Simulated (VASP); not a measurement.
# Al3GaAs4 (Pm) in VASP: single point with PBE

Aim: the single point of Al3GaAs4 with PBE.

Program: VASP 6.6.1. These are calculated values, not measurements. Logs are shortened: lines on timing, memory, paths and dates and some standing lists are left out, and cuts for length are marked.

## 1. The cell of the first run

The structure is monoclinic, space group Pm (No. 6). Conventional cell: a = 6.652 Å, b = 4.044 Å, c = 7.003 Å, α = 90.00°, β = 90.02°, γ = 90.00°. Within 3.3 Å of Al (site symmetry m) lie 4 As at 2.48 to 2.49 Å. Within 3.3 Å of Al (site symmetry m) lie 4 As at 2.48 to 2.49 Å. Within 3.3 Å of Al (site symmetry m) lie 4 As at 2.48 to 2.49 Å. Ga (site symmetry m) has 4 As at 2.49 to 2.50 Å within 3.3 Å. Within 3.3 Å of As (site symmetry m) lie 3 Al at 2.48 to 2.49 Å and 1 Ga at 2.49 Å. Within 3.3 Å of As (site symmetry m) lie 2 Al at 2.48 to 2.49 Å and 2 Ga at 2.49 Å. As (site symmetry m) has 4 Al at 2.48 to 2.49 Å within 3.3 Å. Within 3.3 Å of As (site symmetry m) lie 3 Al at 2.48 Å and 1 Ga at 2.50 Å.

## 2. Single point, PBE

Contents of INCAR:

```
SYSTEM = Al3GaAs4
PREC     = Accurate       ! precision mode
ENCUT    = 520            ! plane-wave cutoff, eV
EDIFF    = 1E-7           ! SCF threshold, eV
ISMEAR   = 0              ! smearing method
SIGMA    = 0.01           ! smearing width, eV
LREAL    = .False.        ! projectors in reciprocal space
LASPH    = .True.         ! aspherical terms in the spheres
NELM     = 60             ! most SCF steps
ALGO     = Normal         ! electronic algorithm
ISIF     = 2              ! what is computed and relaxed
LWAVE    = .False.        ! write WAVECAR
LCHARG   = .False.        ! write CHGCAR
GGA      = PE             ! functional
NBANDS   = 31             ! bands
```

Contents of KPOINTS:

```
regular mesh
0
Gamma
  10 6 6
  0 0 0
```

Contents of POSCAR:

```
Al3GaAs4
1.0
   -4.0444006758      0.0000000000      0.0000000000
    0.0000000000     -0.0009606711     -6.6517952448
    0.0000000000     -7.0029152452     -0.0010118590
Al Ga As
3 1 4
Direct
    0.5000000000      0.9994703305      0.1669917590
    0.0000000000      1.0000358315      0.6665255852
    0.0000000000      0.4987606024      0.3328900543
    0.5000000000      0.4985753566      0.8335480912
    0.5000000000      0.6252303071      0.1677142029
    0.0000000000      0.6256496529      0.6656339550
    0.0000000000      0.1249249641      0.3331651182
    0.5000000000      0.1233529548      0.8335312342
```

Potentials or basis: VASP PAW PBE potentials, release 64 (Al, Ga_d, As).

Command:

```console
$ cat potpaw_PBE.64/Al/POTCAR potpaw_PBE.64/Ga_d/POTCAR potpaw_PBE.64/As/POTCAR > POTCAR
$ mpirun -np 1 vasp_std > vasp.out
```

OUTCAR:

```text
SYSTEM = Al3GaAs4
   PREC = Accurate
   ENCUT = 520
   EDIFF = 1E-7
   ISMEAR = 0
   LREAL = .False.
   LASPH = .True.
   NELM = 60
   ISIF = 2
   GGA = PE

 ion  position               nearest neighbor table
   1  0.500  0.999  0.167-   8 2.48   7 2.48   7 2.48   5 2.49
   2  0.000  0.000  0.667-   8 2.48   8 2.48   7 2.48   6 2.49
   3  0.000  0.499  0.333-   5 2.48   5 2.48   6 2.48   7 2.49
   4  0.500  0.499  0.834-   6 2.49   6 2.49   5 2.49   8 2.50
   5  0.500  0.625  0.168-   3 2.48   3 2.48   4 2.49   1 2.49
   6  0.000  0.626  0.666-   3 2.48   4 2.49   4 2.49   2 2.49
   7  0.000  0.125  0.333-   2 2.48   1 2.48   1 2.48   3 2.49
   8  0.500  0.123  0.834-   2 2.48   2 2.48   1 2.48   4 2.50

  LATTYP: Found a simple monoclinic cell.
 ALAT       =     6.6517953142
 B/A-ratio  =     0.6080164053
 C/A-ratio  =     1.0527857499
 COS(beta)  =    -0.0002889139

  Lattice vectors:

 A1 = (   0.0000000000,  -0.0009606711,  -6.6517952448)
 A2 = (  -4.0444006758,   0.0000000000,   0.0000000000)
 A3 = (   0.0000000000,   7.0029152452,   0.0010118590)

Analysis of symmetry for initial positions (statically):
=====================================================================
 Subroutine PRICEL returns:
 Original cell was already a primitive cell.

 Routine SETGRP: Setting up the symmetry group for a
 simple monoclinic supercell.

 Subroutine GETGRP returns: Found  2 space group operations
 (whereof  2 operations were pure point group operations)
 out of a pool of  4 trial point group operations.

The static configuration has the point symmetry C_1h.

Analysis of symmetry for dynamics (positions and initial velocities):
=====================================================================
 Subroutine PRICEL returns:
 Original cell was already a primitive cell.

 Routine SETGRP: Setting up the symmetry group for a
 simple monoclinic supercell.

 Subroutine GETGRP returns: Found  2 space group operations
 (whereof  2 operations were pure point group operations)
 out of a pool of  4 trial point group operations.

The dynamic configuration has the point symmetry C_1h.

 Subroutine INISYM returns: Found  2 space group operations
 (whereof  2 operations are pure point group operations),
 and found     1 'primitive' translations

----------------------------------------------------------------------------------------

                                     Primitive cell

  volume of cell :     188.3961

  direct lattice vectors                    reciprocal lattice vectors
    -4.044400676  0.000000000  0.000000000    -0.247255423  0.000000000  0.000000000
     0.000000000 -0.000960671 -6.651795245     0.000000000  0.000021722 -0.150335358
     0.000000000 -7.002915245 -0.001011859     0.000000000 -0.142797676  0.000020623

  length of vectors
     4.044400676  6.651795314  7.002915318     0.247255423  0.150335360  0.142797677

  position of ions in fractional coordinates (direct lattice)
     0.500000000  0.999470331  0.166991759
     0.000000000  0.000035831  0.666525585
     0.000000000  0.498760602  0.332890054
     0.500000000  0.498575357  0.833548091
     0.500000000  0.625230307  0.167714203
     0.000000000  0.625649653  0.665633955
     0.000000000  0.124924964  0.333165118
     0.500000000  0.123352955  0.833531234

  ion indices of the primitive-cell ions
   primitive index   ion index
                 1           1
                 2           2
                 3           3
                 4           4
                 5           5
                 6           6
                 7           7
                 8           8

----------------------------------------------------------------------------------------

 KPOINTS: regular mesh

Automatic generation of k-mesh.
 Grid dimensions read from file:
 generate k-points for:   10    6    6

 Generating k-lattice:

  Cartesian coordinates                     Fractional coordinates (reciprocal lattice)
    -0.024725542  0.000000000  0.000000000     0.100000000  0.000000000  0.000000000
     0.000000000  0.000003620 -0.025055893     0.000000000  0.166666667  0.000000000
     0.000000000 -0.023799613  0.000003437     0.000000000  0.000000000  0.166666667

  Length of vectors
     0.024725542  0.025055893  0.023799613

  Shift w.r.t. Gamma in fractional coordinates (k-lattice)
     0.000000000  0.000000000  0.000000000

 Subroutine IBZKPT returns following result:
 ===========================================

 Found    120 irreducible k-points:

 Following reciprocal coordinates:
            Coordinates               Weight
  0.000000  0.000000  0.000000      1.000000
  0.100000  0.000000  0.000000      2.000000
  0.200000  0.000000  0.000000      2.000000
  0.300000  0.000000  0.000000      2.000000
  0.400000  0.000000  0.000000      2.000000
  0.500000  0.000000  0.000000      1.000000
[... 16 lines left out ...]
  0.400000  0.500000 -0.000000      2.000000
  0.500000  0.500000 -0.000000      1.000000
 [... further k-points ...]
   k-points           NKPTS =    120   k-points in BZ     NKDIM =    120   number of bands    NBANDS=     31
   number of dos      NEDOS =    301   number of ions     NIONS =      8
   total plane-waves  NPLWV =  81000
   dimension x,y,z NGX =    30 NGY =   50 NGZ =   54
   dimension x,y,z NGXF=    60 NGYF=  100 NGZF=  108
   ions per type =               3   1   4
   NGX,Y,Z   is equivalent  to a cutoff of  12.33, 12.50, 12.82 a.u.
   NGXF,Y,Z  is equivalent  to a cutoff of  24.66, 24.99, 25.64 a.u.
 SYSTEM =  Al3GaAs4
   PREC   = accura    normal or accurate (medium, high low for compatibility)
   ISTART =      0    job   : 0-new  1-cont  2-samecut
   ICHARG =      2    charge: 1-file 2-atom 10-const
   ISPIN  =      1    spin polarized calculation?
   LNONCOLLINEAR =      F non collinear calculations
   LSORBIT =      F    spin-orbit coupling
   LASPH  =      T    aspherical Exc in radial PAW
   ENCUT  =  520.0 eV  38.22 Ry    6.18 a.u.   7.52 12.37 13.02*2*pi/ulx,y,z
   NELM   =     60;   NELMIN=  2; NELMDL= -5     # of ELM steps
   EDIFF  = 0.1E-06   stopping-criterion for ELM
   LREAL  =      F    real-space projection
   EDIFFG = 0.1E-05   stopping-criterion for IOM
   NSW    =      0    number of steps for IOM
   IBRION =     -1    ionic relax: 0-MD 1-quasi-New 2-CG
   NFREE  =      0    steps in history (QN), initial steepest desc. (CG)
   ISIF   =      2    stress and relaxation
   ISYM   =      2    0-nonsym 1-usesym 2-fastsym
   POTIM  = 0.5000    time-step for ionic-motion
   TEBEG  =    0.0;   TEEND  =   0.0 temperature during run
   PSTRESS=    0.0 pullay stress
   NELECT =      42.0000    total number of electrons
   NUPDOWN=      -1.0000    fix difference up-down
   EMIN   =  10.00;   EMAX   =-10.00  energy-range for DOS
   EFERMI =   0.00;   METHOD = LEGACY
   ISMEAR =     0;   SIGMA  =   0.01  broadening in eV -4-tet -1-fermi 0-gaus
   EFERMI_NEDOS =   21; number of points for ismear=-14 and -15
   IALGO  =     38    algorithm
   IMIX   =      4    mixing-type and parameters
     AMIX     =   0.40;   BMIX     =  1.00
     AMIX_MAG =   1.60;   BMIX_MAG =  1.00
  volume/ion in A,a.u.               =      23.55       158.92
  Fermi-wavevector in a.u.,A,eV,Ry     =   0.992660  1.875856 13.406832  0.985374
  Thomas-Fermi vector in A             =   2.124488
   LORBIT       =      0    0 simple, 1 ext, 2 COOP (PROOUT), +10 PAW based schemes
   GGA     = PE    functional components
   LHFCALC =     F    Hartree Fock is set to
   AEXX    =    0.0000 exact exchange contribution
   IVDW    =     0    specifies the selected vdW correction
   LEPSILON=     F    determine dielectric tensor
   LRPA    =     F    only Hartree local field effects (RPA)
 non-spin polarized calculation
 Gauss-broadening in eV      SIGMA  =   0.01
  energy-cutoff  :      520.00
  volume of cell :      188.40
 maximum number of plane-waves:      5126
   NGX = 15   NGY = 25   NGZ = 27

 number of electron      42.0000006 magnetization

 Free energy of the ion-electron system (eV)
  ---------------------------------------------------
  ext. energy  EPLUGINS =         0.00000000
  ---------------------------------------------------
  free energy    TOTEN  =       -36.36979799 eV

  energy without entropy =      -36.36979799  energy(sigma->0) =      -36.36979799

 E-fermi :   3.7299     XC(G=0):  -9.0162

 val. band max:        3.6657140969   @ k =   0.0000   0.0000   0.0000
 cond. band min:       4.7229188185   @ k =   0.0000   0.0000   0.0000
 fundamental gap:      1.0572047217
 Fermi energy:         3.7299433913

 k-point     1 :       0.0000    0.0000    0.0000
  band No.  band energies     occupation
      1     -10.9191      2.00000
      2     -10.8991      2.00000
      3     -10.8716      2.00000
      4     -10.8311      2.00000
      5     -10.8232      2.00000
      6      -8.3004      2.00000
[... 23 lines left out ...]
     30       8.2046      0.00000
     31       9.1113      0.00000

 k-point     2 :       0.1000    0.0000    0.0000
  band No.  band energies     occupation
      1     -10.9179      2.00000
      2     -10.8987      2.00000
      3     -10.8736      2.00000
      4     -10.8305      2.00000
      5     -10.8241      2.00000
      6      -8.2344      2.00000
[... 23 lines left out ...]
     30       8.5266      0.00000
     31       9.0232      0.00000

 k-point     3 :       0.2000    0.0000    0.0000
  band No.  band energies     occupation
      1     -10.9162      2.00000
      2     -10.8976      2.00000
      3     -10.8774      2.00000
      4     -10.8290      2.00000
      5     -10.8264      2.00000
      6      -8.0416      2.00000
[... 703 lines left out ...]
     30       8.7855      0.00000
     31       9.0762      0.00000

 k-point    24 :       0.5000    0.5000   -0.0000
  band No.  band energies     occupation
      1     -10.9234      2.00000
      2     -10.8945      2.00000
      3     -10.8751      2.00000
      4     -10.8326      2.00000
      5     -10.8238      2.00000
      6      -6.7105      2.00000
[... 23 lines left out ...]
     30       9.1369      0.00000
     31       9.2321      0.00000

 [... further k-points ...]

------------------------ aborting loop because EDIFF is reached ----------------------------------------

  FORCE on cell =-STRESS in cart. coord.  units (eV):
  Direction    XX          YY          ZZ          XY          YZ          ZX
  --------------------------------------------------------------------------------------
  -------------------------------------------------------------------------------------
  Total        0.1816762      0.1829487      0.1974444      0.0000000      0.0011490      0.0000000
  in kB        1.5450294      1.5558511      1.6791269      0.0000000      0.0097715      0.0000000
  external PRESSURE =       1.5933358 kB  Pullay stress =       0.0000000 kB

 VOLUME and BASIS-vectors are now :
 -----------------------------------------------------------------------------
  energy-cutoff  :      520.00
  volume of cell :      188.40
      direct lattice vectors                 reciprocal lattice vectors
    -4.044400676  0.000000000  0.000000000    -0.247255423  0.000000000  0.000000000
     0.000000000 -0.000960671 -6.651795245     0.000000000  0.000021722 -0.150335358
     0.000000000 -7.002915245 -0.001011859     0.000000000 -0.142797676  0.000020623

 POSITION                                       TOTAL-FORCE (eV/Angst)
 -----------------------------------------------------------------------------------
     -2.02220     -1.17039     -6.64844         0.000000      0.000741      0.003195
      0.00000     -4.66762     -0.00091         0.000000     -0.000567      0.001882
      0.00000     -2.33168     -3.31799         0.000000     -0.001007      0.001723
     -2.02220     -5.83775     -3.31726         0.000000      0.002296     -0.001660
     -2.02220     -1.17509     -4.15907         0.000000     -0.003341     -0.003618
      0.00000     -4.66198     -4.16237         0.000000      0.001900     -0.000988
      0.00000     -2.33325     -0.83131         0.000000      0.000184     -0.003850
     -2.02220     -5.83727     -0.82136         0.000000     -0.000206      0.003315
 -----------------------------------------------------------------------------------
    total drift:                               -0.000000     -0.000129     -0.000399

  FREE ENERGIE OF THE ION-ELECTRON SYSTEM (eV)
  ---------------------------------------------------
  free  energy   TOTEN  =       -36.3697979877 eV

  energy  without entropy=      -36.3697979877  energy(sigma->0) =      -36.36979799
```

Run time: 8.5 min. Hardware: 1 thread of Intel Xeon 6975P-C (Granite Rapids), shared host; peak memory 0.72 GiB.

What came out:

```
Free energy            : -36.3698 eV
Pressure               : 0.2 GPa
Largest force          : 0.005 eV/Å
Band gap on the k mesh : 1.06 eV
```

Forces in eV/Å, atoms in the order of the input:
```
Al   0.000  0.001  0.003
Al   0.000 -0.001  0.002
Al   0.000 -0.001  0.002
Ga   0.000  0.002 -0.002
As   0.000 -0.003 -0.004
As   0.000  0.002 -0.001
As   0.000  0.000 -0.004
As   0.000  0.000  0.003
```

A k mesh can miss the band edges.
